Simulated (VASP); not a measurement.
# Cr (P6_3/mmc) in VASP: a series of runs

The runs below take Cr through density of states, with PBE.

Program: VASP 6.6.1. These are calculated values, not measurements. Logs are shortened: lines on timing, memory, paths and dates and some standing lists are left out, and cuts for length are marked.

### 1 The cell of the first run

It takes space group P6_3/mmc (No. 194, hexagonal). The conventional cell has a = 2.490 Å, b = 2.490 Å, c = 4.445 Å, α = 90.00°, β = 90.00°, γ = 120.00°. Cr (site symmetry -6m2) has 12 Cr at 2.49 to 2.65 Å within 3.3 Å.

### 2 Density of states, PBE

POSCAR

```
Cr
1.0
    2.4895338786      0.0000000000      0.0000000000
   -1.2447669393      2.1559995824      0.0000000000
    0.0000000000      0.0000000000      4.4445182271
Cr
2
Direct
    0.3333333333      0.6666666667      0.2500000000
    0.6666666667      0.3333333333      0.7500000000
```

INCAR.step1

```
SYSTEM = Cr
  ALGO = Normal
  EDIFF = 1E-6
  ENCUT = 520
  GGA = PE
  ISIF = 2
  ISMEAR = -1
  LASPH = .TRUE.
  LCHARG = .TRUE.
  LMAXMIX = 4
  LREAL = .FALSE.
  LWAVE = .FALSE.
  NBANDS = 19
  NELM = 100
  PREC = Accurate
  SIGMA = 0.1
```

KPOINTS.step1

```
k-points
0
G
  17 17 9
  0 0 0
```

INCAR.step2

```
SYSTEM = Cr
  ALGO = Normal
  EDIFF = 1E-6
  ENCUT = 520
  GGA = PE
  ICHARG = 11
  ISIF = 2
  ISMEAR = -5
  LASPH = .TRUE.
  LCHARG = .FALSE.
  LMAXMIX = 4
  LORBIT = 11
  LREAL = .FALSE.
  LWAVE = .FALSE.
  NBANDS = 19
  NEDOS = 1001
  NELM = 100
  PREC = Accurate
  SIGMA = 0.1
```

KPOINTS.step2

```
k-points
0
G
  26 26 14
  0 0 0
```

Potentials or basis: VASP PAW PBE potentials, release 64 (Cr_pv).

Launch:

```bash
> cat potpaw_PBE.64/Cr_pv/POTCAR > POTCAR
> cp INCAR.step1 INCAR
> cp KPOINTS.step1 KPOINTS
> mpirun -np 1 vasp_std > vasp.out
> cp INCAR.step2 INCAR
> cp KPOINTS.step2 KPOINTS
> mpirun -np 1 vasp_std > vasp.out
```

OUTCAR:

```text
SYSTEM = Cr
   EDIFF = 1E-6
   ENCUT = 520
   GGA = PE
   ICHARG = 11
   ISIF = 2
   ISMEAR = -5
   LASPH = .TRUE.
   LORBIT = 11
   LREAL = .FALSE.
   NELM = 100
   PREC = Accurate

 ion  position               nearest neighbor table
   1  0.333  0.667  0.250-   2 2.65   2 2.65   2 2.65   2 2.65   2 2.65   2 2.65
   2  0.667  0.333  0.750-   1 2.65   1 2.65   1 2.65   1 2.65   1 2.65   1 2.65

  LATTYP: Found a hexagonal cell.
 ALAT       =     2.4895338786
 C/A-ratio  =     1.7852812791

  Lattice vectors:

 A1 = (   2.4895338786,   0.0000000000,   0.0000000000)
 A2 = (  -1.2447669393,   2.1559995824,   0.0000000000)
 A3 = (   0.0000000000,   0.0000000000,   4.4445182271)

Analysis of symmetry for initial positions (statically):
=====================================================================
 Subroutine PRICEL returns:
 Original cell was already a primitive cell.

 Routine SETGRP: Setting up the symmetry group for a
 hexagonal supercell.

 Subroutine GETGRP returns: Found 24 space group operations
 (whereof 12 operations were pure point group operations)
 out of a pool of 24 trial point group operations.

The static configuration has the point symmetry D_3d.
 The point group associated with its full space group is D_6h.

Analysis of symmetry for dynamics (positions and initial velocities):
=====================================================================
 Subroutine PRICEL returns:
 Original cell was already a primitive cell.

 Routine SETGRP: Setting up the symmetry group for a
 hexagonal supercell.

 Subroutine GETGRP returns: Found 24 space group operations
 (whereof 12 operations were pure point group operations)
 out of a pool of 24 trial point group operations.

The dynamic configuration has the point symmetry D_3d.
 The point group associated with its full space group is D_6h.

 Subroutine INISYM returns: Found 24 space group operations
 (whereof 12 operations are pure point group operations),
 and found     1 'primitive' translations

----------------------------------------------------------------------------------------

                                     Primitive cell

  volume of cell :      23.8557

  direct lattice vectors                    reciprocal lattice vectors
     2.489533879  0.000000000  0.000000000     0.401681619  0.231910991  0.000000000
    -1.244766939  2.155999582  0.000000000     0.000000000  0.463821982  0.000000000
     0.000000000  0.000000000  4.444518227     0.000000000  0.000000000  0.224996265

  length of vectors
     2.489533879  2.489533879  4.444518227     0.463821982  0.463821982  0.224996265

  position of ions in fractional coordinates (direct lattice)
     0.333333333  0.666666667  0.250000000
     0.666666667  0.333333333  0.750000000

  ion indices of the primitive-cell ions
   primitive index   ion index
                 1           1
                 2           2

----------------------------------------------------------------------------------------

 KPOINTS: k-points

Automatic generation of k-mesh.
 Grid dimensions read from file:
 generate k-points for:   26   26   14

 Generating k-lattice:

  Cartesian coordinates                     Fractional coordinates (reciprocal lattice)
     0.015449293  0.008919654  0.000000000     0.038461538 -0.000000000  0.000000000
     0.000000000  0.017839307  0.000000000     0.000000000  0.038461538  0.000000000
     0.000000000  0.000000000  0.016071162     0.000000000  0.000000000  0.071428571

  Length of vectors
     0.017839307  0.017839307  0.016071162

  Shift w.r.t. Gamma in fractional coordinates (k-lattice)
     0.000000000  0.000000000  0.000000000

 TETIRR: Found   9646 inequivalent tetrahedra from    56784

 Subroutine IBZKPT returns following result:
 ===========================================

 Found    560 irreducible k-points:

 Following reciprocal coordinates:
            Coordinates               Weight
  0.000000  0.000000  0.000000      1.000000
  0.038462 -0.000000  0.000000      6.000000
  0.076923 -0.000000  0.000000      6.000000
  0.115385  0.000000  0.000000      6.000000
  0.153846  0.000000  0.000000      6.000000
  0.192308 -0.000000  0.000000      6.000000
[... 16 lines left out ...]
  0.346154  0.038462  0.000000     12.000000
  0.384615  0.038462  0.000000     12.000000
 [... further k-points ...]
   k-points           NKPTS =    560   k-points in BZ     NKDIM =    560   number of bands    NBANDS=     19
   number of dos      NEDOS =   1001   number of ions     NIONS =      2
   total plane-waves  NPLWV =  14400
   dimension x,y,z NGX =    20 NGY =   20 NGZ =   36
   dimension x,y,z NGXF=    40 NGYF=   40 NGZF=   72
   ions per type =               2
   NGX,Y,Z   is equivalent  to a cutoff of  13.36, 13.36, 13.47 a.u.
   NGXF,Y,Z  is equivalent  to a cutoff of  26.71, 26.71, 26.93 a.u.
 SYSTEM =  Cr
   PREC   = accura    normal or accurate (medium, high low for compatibility)
   ISTART =      0    job   : 0-new  1-cont  2-samecut
   ICHARG =     11    charge: 1-file 2-atom 10-const
   ISPIN  =      1    spin polarized calculation?
   LNONCOLLINEAR =      F non collinear calculations
   LSORBIT =      F    spin-orbit coupling
   LASPH  =      T    aspherical Exc in radial PAW
   ENCUT  =  520.0 eV  38.22 Ry    6.18 a.u.   4.63  4.63  8.26*2*pi/ulx,y,z
   NELM   =    100;   NELMIN=  2; NELMDL=  0     # of ELM steps
   EDIFF  = 0.1E-05   stopping-criterion for ELM
   LREAL  =      F    real-space projection
   EDIFFG = 0.1E-04   stopping-criterion for IOM
   NSW    =      0    number of steps for IOM
   IBRION =     -1    ionic relax: 0-MD 1-quasi-New 2-CG
   NFREE  =      0    steps in history (QN), initial steepest desc. (CG)
   ISIF   =      2    stress and relaxation
   ISYM   =      2    0-nonsym 1-usesym 2-fastsym
   POTIM  = 0.5000    time-step for ionic-motion
   TEBEG  =    0.0;   TEEND  =   0.0 temperature during run
   PSTRESS=    0.0 pullay stress
   NELECT =      24.0000    total number of electrons
   NUPDOWN=      -1.0000    fix difference up-down
   EMIN   =  10.00;   EMAX   =-10.00  energy-range for DOS
   EFERMI =   0.00;   METHOD = LEGACY
   ISMEAR =    -5;   SIGMA  =   0.10  broadening in eV -4-tet -1-fermi 0-gaus
   EFERMI_NEDOS =   21; number of points for ismear=-14 and -15
   IALGO  =     38    algorithm
   IMIX   =      4    mixing-type and parameters
     AMIX     =   0.40;   BMIX     =  1.00
     AMIX_MAG =   1.60;   BMIX_MAG =  1.00
  volume/ion in A,a.u.               =      11.93        80.49
  Fermi-wavevector in a.u.,A,eV,Ry     =   1.640394  3.099895 36.611804  2.690892
  Thomas-Fermi vector in A             =   2.731039
   LORBIT       =     11    0 simple, 1 ext, 2 COOP (PROOUT), +10 PAW based schemes
   GGA     = PE    functional components
   LHFCALC =     F    Hartree Fock is set to
   AEXX    =    0.0000 exact exchange contribution
   IVDW    =     0    specifies the selected vdW correction
   LEPSILON=     F    determine dielectric tensor
   LRPA    =     F    only Hartree local field effects (RPA)
 non-spin polarized calculation
 Fermi weights with tetrahedron method with Bloechl corrections
  energy-cutoff  :      520.00
  volume of cell :       23.86
 maximum number of plane-waves:       665
 NGX is ok and might be reduce to    20

 number of electron      24.0000018 magnetization

 Free energy of the ion-electron system (eV)
  ---------------------------------------------------
  ext. energy  EPLUGINS =         0.00000000
  ---------------------------------------------------
  free energy    TOTEN  =       -18.22367222 eV

  energy without entropy =      -18.22367222  energy(sigma->0) =      -18.22367222

 E-fermi :  10.3714     XC(G=0): -13.4651

 val. band max:       10.4117798683   @ k =   0.1923   0.0385   0.0000
 cond. band min:      10.3440265377   @ k =   0.2308   0.2308   0.2857
 fundamental gap:     -0.0677533307
 Fermi energy:        10.3714425617

 k-point     1 :       0.0000    0.0000    0.0000
  band No.  band energies     occupation
      1     -32.8854      2.00000
      2     -32.2202      2.00000
      3     -32.0682      2.00000
      4     -32.0682      2.00000
      5     -32.0042      2.00000
      6     -32.0042      2.00000
[... 11 lines left out ...]
     18      12.5426      0.00000
     19      17.8074      0.00000

 k-point     2 :       0.0385   -0.0000    0.0000
  band No.  band energies     occupation
      1     -32.8814      2.00000
      2     -32.2205      2.00000
      3     -32.0805      2.00000
      4     -32.0716      2.00000
      5     -32.0168      2.00000
      6     -32.0064      2.00000
[... 11 lines left out ...]
     18      12.7240      0.00000
     19      17.8087      0.00000

 k-point     3 :       0.0769   -0.0000    0.0000
  band No.  band energies     occupation
      1     -32.8694      2.00000
      2     -32.2217      2.00000
      3     -32.1166      2.00000
      4     -32.0814      2.00000
      5     -32.0535      2.00000
      6     -32.0131      2.00000
[... 11 lines left out ...]
     18      13.1727      0.00000
     19      17.8104      0.00000

 k-point     4 :       0.1154    0.0000    0.0000
  band No.  band energies     occupation
      1     -32.8500      2.00000
      2     -32.2239      2.00000
      3     -32.1744      2.00000
      4     -32.1118      2.00000
      5     -32.0969      2.00000
      6     -32.0238      2.00000
[... 11 lines left out ...]
     18      13.7639      0.00000
     19      17.8093      0.00000

 k-point     5 :       0.1538    0.0000    0.0000
  band No.  band energies     occupation
      1     -32.8237      2.00000
      2     -32.2505      2.00000
      3     -32.2273      2.00000
      4     -32.1877      2.00000
      5     -32.1170      2.00000
      6     -32.0381      2.00000
[... 11 lines left out ...]
     18      14.4352      0.00000
     19      17.8086      0.00000

 k-point     6 :       0.1923   -0.0000    0.0000
  band No.  band energies     occupation
      1     -32.7917      2.00000
      2     -32.3406      2.00000
      3     -32.2762      2.00000
      4     -32.2324      2.00000
      5     -32.1405      2.00000
      6     -32.0552      2.00000
[... 11 lines left out ...]
     18      15.1583      0.00000
     19      17.8110      0.00000

 k-point     7 :       0.2308    0.0000    0.0000
  band No.  band energies     occupation
      1     -32.7552      2.00000
      2     -32.4393      2.00000
      3     -32.3717      2.00000
      4     -32.2393      2.00000
      5     -32.1659      2.00000
      6     -32.0742      2.00000
[... 11 lines left out ...]
     18      15.9179      0.00000
     19      17.8107      0.00000

 k-point     8 :       0.2692    0.0000    0.0000
  band No.  band energies     occupation
      1     -32.7154      2.00000
      2     -32.5406      2.00000
      3     -32.4686      2.00000
      4     -32.2485      2.00000
      5     -32.1919      2.00000
      6     -32.0939      2.00000
[... 256 lines left out ...]
 k-point    20 :       0.2308    0.0385    0.0000
  band No.  band energies     occupation
      1     -32.7332      2.00000
      2     -32.4911      2.00000
      3     -32.4252      2.00000
      4     -32.2441      2.00000
      5     -32.1821      2.00000
      6     -32.0898      2.00000
[... 11 lines left out ...]
     18      16.3633      0.00000
     19      17.8112      0.00000

 k-point    21 :       0.2692    0.0385    0.0000
  band No.  band energies     occupation
      1     -32.6926      2.00000
      2     -32.5903      2.00000
      3     -32.5185      2.00000
      4     -32.2545      2.00000
      5     -32.2089      2.00000
      6     -32.1100      2.00000
[... 11 lines left out ...]
     18      17.1566      0.00000
     19      17.8180      0.00000

 k-point    22 :       0.3077    0.0385    0.0000
  band No.  band energies     occupation
      1     -32.6834      2.00000
      2     -32.6513      2.00000
      3     -32.6052      2.00000
      4     -32.2673      2.00000
      5     -32.2338      2.00000
      6     -32.1290      2.00000
[... 11 lines left out ...]
     18      17.8172      0.00000
     19      17.9388      0.00000

 k-point    23 :       0.3462    0.0385    0.0000
  band No.  band energies     occupation
      1     -32.7650      2.00000
      2     -32.6809      2.00000
      3     -32.6115      2.00000
      4     -32.2821      2.00000
      5     -32.2554      2.00000
      6     -32.1459      2.00000
[... 11 lines left out ...]
     18      17.8186      0.00000
     19      17.8281      0.00000

 k-point    24 :       0.3846    0.0385    0.0000
  band No.  band energies     occupation
      1     -32.8305      2.00000
      2     -32.7414      2.00000
      3     -32.5755      2.00000
      4     -32.2977      2.00000
      5     -32.2728      2.00000
      6     -32.1595      2.00000
[... 11 lines left out ...]
     18      17.8191      0.00000
     19      17.8668      0.00000

 [... further k-points ...]

------------------------ aborting loop because EDIFF is reached ----------------------------------------

  FORCE on cell =-STRESS in cart. coord.  units (eV):
  Direction    XX          YY          ZZ          XY          YZ          ZX
  --------------------------------------------------------------------------------------
  -------------------------------------------------------------------------------------
  Total       -0.5668670     -0.5668670     -0.3235564     -0.0000000      0.0000000      0.0000000
  in kB      -38.0715349    -38.0715349    -21.7304725     -0.0000000      0.0000000      0.0000000
  external PRESSURE =     -32.6245141 kB  Pullay stress =       0.0000000 kB

 VOLUME and BASIS-vectors are now :
 -----------------------------------------------------------------------------
  energy-cutoff  :      520.00
  volume of cell :       23.86
      direct lattice vectors                 reciprocal lattice vectors
     2.489533879  0.000000000  0.000000000     0.401681619  0.231910991  0.000000000
    -1.244766939  2.155999582  0.000000000     0.000000000  0.463821982  0.000000000
     0.000000000  0.000000000  4.444518227     0.000000000  0.000000000  0.224996265

 POSITION                                       TOTAL-FORCE (eV/Angst)
 -----------------------------------------------------------------------------------
     -0.00000      1.43733      1.11113        -0.000000      0.000000     -0.000000
      1.24477      0.71867      3.33339         0.000000     -0.000000      0.000000
 -----------------------------------------------------------------------------------
    total drift:                               -0.000000      0.000000     -0.000000

  FREE ENERGIE OF THE ION-ELECTRON SYSTEM (eV)
  ---------------------------------------------------
  free  energy   TOTEN  =       -18.2236722249 eV

  energy  without entropy=      -18.2236722249  energy(sigma->0) =      -18.22367222

 total charge

# of ion       s       p       d       tot
------------------------------------------
    1        0.441   6.372   4.206  11.018
    2        0.441   6.372   4.206  11.018
--------------------------------------------------
tot          0.882  12.743   8.411  22.036
```

It took 91 s on 1 thread of Intel Xeon Platinum 8559C (Emerald Rapids), shared host; peak memory 0.33 GiB.

What came out:

| Item | Value |
| --- | --- |
| Valence electrons inside the program's atomic spheres | Cr 11.02 |

Caveat: the run has no spin polarisation; tetrahedron occupations give inexact forces and stress in metals.

(Part 1 of 2 ends here.)
